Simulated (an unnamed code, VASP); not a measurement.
# One calculation of Sn2TeSe, two programs

```
CELL_PARAMETERS angstrom
2.23416 1.28989 7.26393
-2.23416 1.28989 7.26393
0.00000 -2.57979 7.26393
ATOMIC_POSITIONS crystal
Se 0.00000 0.00000 0.00000
Te 0.50000 0.50000 0.50000
Sn 0.25553 0.25553 0.25553
Sn 0.74447 0.74447 0.74447
```

Alike in both runs: task single point; functional r2SCAN; k mesh 6 × 6 × 6; occupations fermi-dirac, width 0.02 eV; no spin polarisation.

|  | VASP | unnamed code |
| --- | --- | --- |
| version | VASP 6.6.1 | unnamed code |
| potentials or method | VASP PAW PBE potentials, release 64 (Se, Te, Sn_d) | plane waves, PAW |
| plane-wave cutoff (eV) | 520 | 500 |
| valence electrons in the cell | 40 | 60 |

|  | VASP | unnamed code | unnamed code less VASP |
| --- | --- | --- | --- |
| pressure (GPa) | -2.4 | -2.4 | +0.02 |
| rms of the force components (eV/Å) | 0.008 | 0.008 | +0.0004 |

VASP's potentials were made for PBE, not for r2SCAN. Atom by atom the forces differ by 0.000 eV/Å (rms over components). The functional is the same, so the differences come from potentials, cutoffs and numerics. VASP's potentials hold 40 valence electrons a cell and the unnamed code's 60, so a difference there can come from the potentials and not from the codes.

Neither program's run includes spin-orbit coupling.

Time and hardware:

|  | VASP | unnamed code |
| --- | --- | --- |
| wall time | not given | 6.5 s |
| run on | 1 core | 2 threads |
| processor | AMD EPYC 9R45 (Zen 5) | Intel Xeon Platinum 8488C (Sapphire Rapids) |
| launch command | `mpirun -np 1 vasp_std > vasp.out` | `dft run input.yaml --threads 2 --pin off --max-ram 2764MiB --backend cpu --events-out ev --progress --plain --runs-dir out` |

Each time is that of a single run on a host shared with other jobs, which can slow it. A run may also have computed things that aren't shown. The unnamed code was a development build.
